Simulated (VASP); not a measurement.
# SmO2 (P6/mmm) in VASP: notebook

The runs below take SmO2 through single point, with PBE.

Everything below comes from runs of VASP 6.6.1. Logs are shortened: lines on timing, memory, paths and dates and some standing lists are left out, and cuts for length are marked.

## (1) The cell of the first run

Symmetry: P6/mmm, No. 191, hexagonal system. Conventional cell: a = 3.371 Å, b = 3.371 Å, c = 4.029 Å, α = 90.00°, β = 90.00°, γ = 120.00°. Within 3.7 Å of Sm (site symmetry 6/mmm) lie 12 O at 2.80 Å and 6 Sm at 3.37 Å. O (site symmetry -6m2) has 3 O at 1.95 Å within 2.6 Å.

The cell was built from a structure type or drawn by symmetry, and may not be a known phase.

## (2) Single point, PBE

Contents of INCAR:

```
ALGO     = Normal         # electronic algorithm
EDIFF    = 1E-6           # SCF threshold, eV
ENCUT    = 600            # plane-wave cutoff, eV
GGA      = PE             # functional
GGA_COMPAT= False        
ISIF     = 2              # what is computed and relaxed
ISMEAR   = 0              # smearing method
LASPH    = True           # aspherical terms in the spheres
LCHARG   = True           # write CHGCAR
LELF     = True           # ELF
LMAXMIX  = 6              # l up to which the mixer works
LREAL    = False          # projectors in reciprocal space
LVHAR    = True         
LWAVE    = False          # write WAVECAR
NBANDS   = 18             # bands
NELM     = 200            # most SCF steps
PREC     = Accurate       # precision mode
SIGMA    = 0.1            # smearing width, eV
```

Contents of KPOINTS:

```
k-points
0
Gamma
  6 6 4
```

Contents of POSCAR:

```
SmO2
1.0
    3.3710946600      0.0000000000      0.0000000000
   -1.6855473300      2.9194536200      0.0000000000
    0.0000000000      0.0000000000      4.0285510500
Sm O
1 2
Direct
    0.0000000000      0.0000000000      0.0000000000
    0.6666666700      0.3333333300      0.5000000000
    0.3333333300      0.6666666700      0.5000000000
```

Potentials or basis: VASP PAW PBE potentials, release 64 (Sm_3, O), 4f in core.

Started as:

```console
$ cat potpaw_PBE.64/Sm_3/POTCAR potpaw_PBE.64/O/POTCAR > POTCAR
$ mpirun -np 1 vasp_std > vasp.out
```

OUTCAR:

```text
EDIFF = 1E-6
   ENCUT = 600
   GGA = PE
   ISIF = 2
   ISMEAR = 0
   LASPH = True
   LREAL = False
   NELM = 200
   PREC = Accurate

 ion  position               nearest neighbor table
   1  0.000  0.000  0.000-   2 2.80   3 2.80   2 2.80   3 2.80   2 2.80   2 2.80   3 2.80   3 2.80
                             2 2.80   2 2.80   3 2.80   3 2.80
   2  0.667  0.333  0.500-   3 1.95   3 1.95   3 1.95   1 2.80   1 2.80   1 2.80   1 2.80   1 2.80
                             1 2.80
   3  0.333  0.667  0.500-   2 1.95   2 1.95   2 1.95   1 2.80   1 2.80   1 2.80   1 2.80   1 2.80
                             1 2.80

  LATTYP: Found a hexagonal cell.
 ALAT       =     3.3710946600
 C/A-ratio  =     1.1950275671

  Lattice vectors:

 A1 = (   3.3710946600,   0.0000000000,   0.0000000000)
 A2 = (  -1.6855473300,   2.9194536200,   0.0000000000)
 A3 = (   0.0000000000,   0.0000000000,   4.0285510500)

Analysis of symmetry for initial positions (statically):
=====================================================================
 Subroutine PRICEL returns:
 Original cell was already a primitive cell.

 Routine SETGRP: Setting up the symmetry group for a
 hexagonal supercell.

 Subroutine GETGRP returns: Found 24 space group operations
 (whereof 24 operations were pure point group operations)
 out of a pool of 24 trial point group operations.

The static configuration has the point symmetry D_6h.

Analysis of symmetry for dynamics (positions and initial velocities):
=====================================================================
 Subroutine PRICEL returns:
 Original cell was already a primitive cell.

 Routine SETGRP: Setting up the symmetry group for a
 hexagonal supercell.

 Subroutine GETGRP returns: Found 24 space group operations
 (whereof 24 operations were pure point group operations)
 out of a pool of 24 trial point group operations.

The dynamic configuration has the point symmetry D_6h.

 Subroutine INISYM returns: Found 24 space group operations
 (whereof 24 operations are pure point group operations),
 and found     1 'primitive' translations

----------------------------------------------------------------------------------------

                                     Primitive cell

  volume of cell :      39.6480

  direct lattice vectors                    reciprocal lattice vectors
     3.371094660  0.000000000  0.000000000     0.296639549  0.171264923  0.000000000
    -1.685547330  2.919453620  0.000000000     0.000000000  0.342529846  0.000000000
     0.000000000  0.000000000  4.028551050     0.000000000  0.000000000  0.248228206

  length of vectors
     3.371094660  3.371094665  4.028551050     0.342529847  0.342529846  0.248228206

  position of ions in fractional coordinates (direct lattice)
     0.000000000  0.000000000  0.000000000
     0.666666670  0.333333330  0.500000000
     0.333333330  0.666666670  0.500000000

  ion indices of the primitive-cell ions
   primitive index   ion index
                 1           1
                 2           2
                 3           3

----------------------------------------------------------------------------------------

 KPOINTS: k-points

Automatic generation of k-mesh.
 Grid dimensions read from file:
 generate k-points for:    6    6    4

 Generating k-lattice:

  Cartesian coordinates                     Fractional coordinates (reciprocal lattice)
     0.049439925  0.028544154  0.000000000     0.166666667  0.000000000  0.000000000
     0.000000000  0.057088308  0.000000000     0.000000000  0.166666667  0.000000000
     0.000000000  0.000000000  0.062057052     0.000000000  0.000000000  0.250000000

  Length of vectors
     0.057088308  0.057088308  0.062057052

  Shift w.r.t. Gamma in fractional coordinates (k-lattice)
     0.000000000  0.000000000  0.000000000

 Subroutine IBZKPT returns following result:
 ===========================================

 Found     21 irreducible k-points:

 Following reciprocal coordinates:
            Coordinates               Weight
  0.000000  0.000000  0.000000      1.000000
  0.166667 -0.000000  0.000000      6.000000
  0.333333 -0.000000  0.000000      6.000000
  0.500000 -0.000000  0.000000      3.000000
  0.166667  0.166667  0.000000      6.000000
  0.333333  0.166667  0.000000     12.000000
[... 13 lines left out ...]
  0.333333  0.166667  0.500000     12.000000
  0.333333  0.333333  0.500000      2.000000
   k-points           NKPTS =     21   k-points in BZ     NKDIM =     21   number of bands    NBANDS=     18
   number of dos      NEDOS =    301   number of ions     NIONS =      3
   total plane-waves  NPLWV =  25088
   dimension x,y,z NGX =    28 NGY =   28 NGZ =   32
   dimension x,y,z NGXF=    56 NGYF=   56 NGZF=   64
   ions per type =               1   2
   NGX,Y,Z   is equivalent  to a cutoff of  13.81, 13.81, 13.21 a.u.
   NGXF,Y,Z  is equivalent  to a cutoff of  27.62, 27.62, 26.41 a.u.
 SYSTEM =  unknown system
   PREC   = accura    normal or accurate (medium, high low for compatibility)
   ISTART =      0    job   : 0-new  1-cont  2-samecut
   ICHARG =      2    charge: 1-file 2-atom 10-const
   ISPIN  =      1    spin polarized calculation?
   LNONCOLLINEAR =      F non collinear calculations
   LSORBIT =      F    spin-orbit coupling
   LASPH  =      T    aspherical Exc in radial PAW
   ENCUT  =  600.0 eV  44.10 Ry    6.64 a.u.   6.73  6.73  8.05*2*pi/ulx,y,z
   NELM   =    200;   NELMIN=  2; NELMDL= -5     # of ELM steps
   EDIFF  = 0.1E-05   stopping-criterion for ELM
   LREAL  =      F    real-space projection
   EDIFFG = 0.1E-04   stopping-criterion for IOM
   NSW    =      0    number of steps for IOM
   IBRION =     -1    ionic relax: 0-MD 1-quasi-New 2-CG
   NFREE  =      0    steps in history (QN), initial steepest desc. (CG)
   ISIF   =      2    stress and relaxation
   ISYM   =      2    0-nonsym 1-usesym 2-fastsym
   POTIM  = 0.5000    time-step for ionic-motion
   TEBEG  =    0.0;   TEEND  =   0.0 temperature during run
   PSTRESS=    0.0 pullay stress
   NELECT =      23.0000    total number of electrons
   NUPDOWN=      -1.0000    fix difference up-down
   EMIN   =  10.00;   EMAX   =-10.00  energy-range for DOS
   EFERMI =   0.00;   METHOD = LEGACY
   ISMEAR =     0;   SIGMA  =   0.10  broadening in eV -4-tet -1-fermi 0-gaus
   EFERMI_NEDOS =   21; number of points for ismear=-14 and -15
   IALGO  =     38    algorithm
   IMIX   =      4    mixing-type and parameters
     AMIX     =   0.40;   BMIX     =  1.00
     AMIX_MAG =   1.60;   BMIX_MAG =  1.00
  volume/ion in A,a.u.               =      13.22        89.19
  Fermi-wavevector in a.u.,A,eV,Ry     =   1.365349  2.580135 25.363676  1.864178
  Thomas-Fermi vector in A             =   2.491585
   LORBIT       =      0    0 simple, 1 ext, 2 COOP (PROOUT), +10 PAW based schemes
   GGA     = PE    functional components
   LHFCALC =     F    Hartree Fock is set to
   AEXX    =    0.0000 exact exchange contribution
   IVDW    =     0    specifies the selected vdW correction
   LEPSILON=     F    determine dielectric tensor
   LRPA    =     F    only Hartree local field effects (RPA)
 non-spin polarized calculation
 Gauss-broadening in eV      SIGMA  =   0.10
  energy-cutoff  :      600.00
  volume of cell :       39.65
 maximum number of plane-waves:      1344
 NGX is ok and might be reduce to    28
   NGX = 13   NGY = 13   NGZ = 17

 number of electron      23.0000004 magnetization

 Free energy of the ion-electron system (eV)
  ---------------------------------------------------
  ext. energy  EPLUGINS =         0.00000000
  ---------------------------------------------------
  free energy    TOTEN  =       -16.75466222 eV

  energy without entropy =      -16.75011612  energy(sigma->0) =      -16.75238917

 E-fermi :   5.0678     XC(G=0): -11.4234

 val. band max:        4.9776004232   @ k =   0.5000  -0.0000   0.0000
 cond. band min:       5.1308479631   @ k =   0.5000  -0.0000   0.2500
 fundamental gap:      0.1532475399
 Fermi energy:         5.0677714788

 k-point     1 :       0.0000    0.0000    0.0000
  band No.  band energies     occupation
      1     -36.8475      2.00000
      2     -16.0222      2.00000
      3     -15.6876      2.00000
      4     -15.6648      2.00000
      5     -15.6648      2.00000
      6      -9.9315      2.00000
[... 10 lines left out ...]
     17       9.8204      0.00000
     18       9.8204      0.00000

 k-point     2 :       0.1667   -0.0000    0.0000
  band No.  band energies     occupation
      1     -36.8103      2.00000
      2     -16.3063      2.00000
      3     -15.9614      2.00000
      4     -15.7425      2.00000
      5     -15.0937      2.00000
      6     -10.4594      2.00000
[... 10 lines left out ...]
     17       9.4937      0.00000
     18       9.6818      0.00000

 k-point     3 :       0.3333   -0.0000    0.0000
  band No.  band energies     occupation
      1     -36.7347      2.00000
      2     -16.9530      2.00000
      3     -15.8929      2.00000
      4     -15.8366      2.00000
      5     -14.3191      2.00000
      6     -11.6058      2.00000
[... 10 lines left out ...]
     17       9.9443      0.00000
     18      10.1565      0.00000

 k-point     4 :       0.5000   -0.0000    0.0000
  band No.  band energies     occupation
      1     -36.6964      2.00000
      2     -17.2340      2.00000
      3     -15.9658      2.00000
      4     -15.7726      2.00000
      5     -13.6359      2.00000
      6     -12.4678      2.00000
[... 312 lines left out ...]
      4     -15.9041      2.00000
      5     -14.1325      2.00000
      6     -11.2811      2.00000
[... 10 lines left out ...]
     17      10.2891      0.00000
     18      12.3977      0.00000

 k-point    20 :       0.3333    0.1667    0.5000
  band No.  band energies     occupation
      1     -36.6885      2.00000
      2     -16.7741      2.00000
      3     -16.1238      2.00000
      4     -16.1126      2.00000
      5     -14.0385      2.00000
      6     -12.3472      2.00000
[... 10 lines left out ...]
     17      10.5186      0.00000
     18      13.7249      0.00000

 k-point    21 :       0.3333    0.3333    0.5000
  band No.  band energies     occupation
      1     -36.6697      2.00000
      2     -16.5548      2.00000
      3     -16.5548      2.00000
      4     -15.9391      2.00000
      5     -13.3590      2.00000
      6     -13.3590      2.00000
[... 10 lines left out ...]
     17       9.8612      0.00000
     18      12.6357      0.00000

------------------------ aborting loop because EDIFF is reached ----------------------------------------

  FORCE on cell =-STRESS in cart. coord.  units (eV):
  Direction    XX          YY          ZZ          XY          YZ          ZX
  --------------------------------------------------------------------------------------
  -------------------------------------------------------------------------------------
  Total        7.6922053      7.6922054    -13.2309888     -0.0000000      0.0000000      0.0000000
  in kB      310.8422560    310.8422572   -534.6646689     -0.0000000      0.0000000      0.0000000
  external PRESSURE =      29.0066148 kB  Pullay stress =       0.0000000 kB

 VOLUME and BASIS-vectors are now :
 -----------------------------------------------------------------------------
  energy-cutoff  :      600.00
  volume of cell :       39.65
      direct lattice vectors                 reciprocal lattice vectors
     3.371094660  0.000000000  0.000000000     0.296639549  0.171264923  0.000000000
    -1.685547330  2.919453620  0.000000000     0.000000000  0.342529846  0.000000000
     0.000000000  0.000000000  4.028551050     0.000000000  0.000000000  0.248228206

 POSITION                                       TOTAL-FORCE (eV/Angst)
 -----------------------------------------------------------------------------------
      0.00000      0.00000      0.00000        -0.000000      0.000000      0.000000
      1.68555      0.97315      2.01428         0.000000      0.000000     -0.000000
     -0.00000      1.94630      2.01428        -0.000000      0.000000      0.000000
 -----------------------------------------------------------------------------------
    total drift:                                0.000000      0.000000      0.000000

  FREE ENERGIE OF THE ION-ELECTRON SYSTEM (eV)
  ---------------------------------------------------
  free  energy   TOTEN  =       -16.7546622152 eV

  energy  without entropy=      -16.7501161181  energy(sigma->0) =      -16.75238917
```

It took 9.1 s on 1 thread of Intel Xeon 6975P-C (Granite Rapids), shared host; peak memory 0.17 GiB.

What came out:

| Property | Result |
| --- | --- |
| Free energy | -16.7547 eV |
| Pressure | 2.9 GPa |
| Band gap on the k mesh | zero (an odd number of electrons rules out a gap without spin polarisation) |

Caveat: the k points lie up to 0.39 Å⁻¹ apart, too coarse for converged energies and pressures of a metal; spin-orbit coupling is left out, which moves the levels of the heavy elements; the 4f electrons are frozen in the core, so they carry no moment and show no levels; an odd number of electrons without spin polarisation forces a metal; a magnetic or distorted state may lie lower; the run has no spin polarisation. Spin polarisation is off, so any magnetic state and its effect on volume and gap are missing.

## (3) Single point, PBE

This run uses another cell than the first one, of 12.30 Å³/atom.

Contents of INCAR:

```
PREC = Accurate
ENCUT = 600
EDIFF = 1E-6
ISMEAR = 0
SIGMA = 0.1
LREAL = False
LASPH = True
NELM = 200
ALGO = Normal
ISIF = 2
LWAVE = False
LCHARG = False
GGA = PE
NBANDS = 18
GGA_COMPAT = False
LMAXMIX = 6
```

Contents of KPOINTS:

```
Automatic mesh
0
Gamma
  18 18 12
```

Contents of POSCAR:

```
SmO2
1.0
    3.7318485101      0.0000000000      0.0000000000
   -1.8659242550      3.2318756128      0.0000000000
    0.0000000000      0.0000000000      3.0583497365
Sm O
1 2
Direct
    0.0000000000      0.0000000000      0.0000000000
    0.6666666667      0.3333333333      0.5000000000
    0.3333333333      0.6666666667      0.5000000000
```

Potentials or basis: VASP PAW PBE potentials, release 64 (Sm_3, O), 4f in core.

Started as:

```console
$ cat potpaw_PBE.64/Sm_3/POTCAR potpaw_PBE.64/O/POTCAR > POTCAR
$ mpirun -np 1 vasp_std > vasp.out
```

Run time: 63 s. Hardware: 1 thread of Intel Xeon 6975P-C (Granite Rapids), shared host; peak memory 0.32 GiB.

The run converged. Its results:

| Quantity | Value |
| --- | --- |
| Free energy | -20.2694 eV |
| Pressure | 0.0 GPa |
| Band gap on the k mesh | zero (an odd number of electrons rules out a gap without spin polarisation) |

Levels at points of the mesh, in eV from the Fermi level:
| k point | band 10 | band 11 | band 12 | band 13 | band 14 | band 15 |
| --- | --- | --- | --- | --- | --- | --- |
| (0.00, 0.00, 0.00) | -0.73 | -0.53 | -0.53 | -0.41 | 4.61 | 5.59 |
| (0.50, 0.00, 0.00) | -1.59 | -0.71 | -0.16 | 0.91 | 3.80 | 6.03 |
| (0.00, 0.00, 0.50) | -2.38 | -2.38 | -2.06 | 2.97 | 2.97 | 6.12 |
| (0.50, 0.00, 0.50) | -3.08 | -1.10 | 0.42 | 4.88 | 5.73 | 5.89 |

Caveat: spin-orbit coupling is left out, which moves the levels of the heavy elements; the 4f electrons are frozen in the core, so they carry no moment and show no levels; an odd number of electrons without spin polarisation forces a metal; a magnetic or distorted state may lie lower; the run has no spin polarisation.
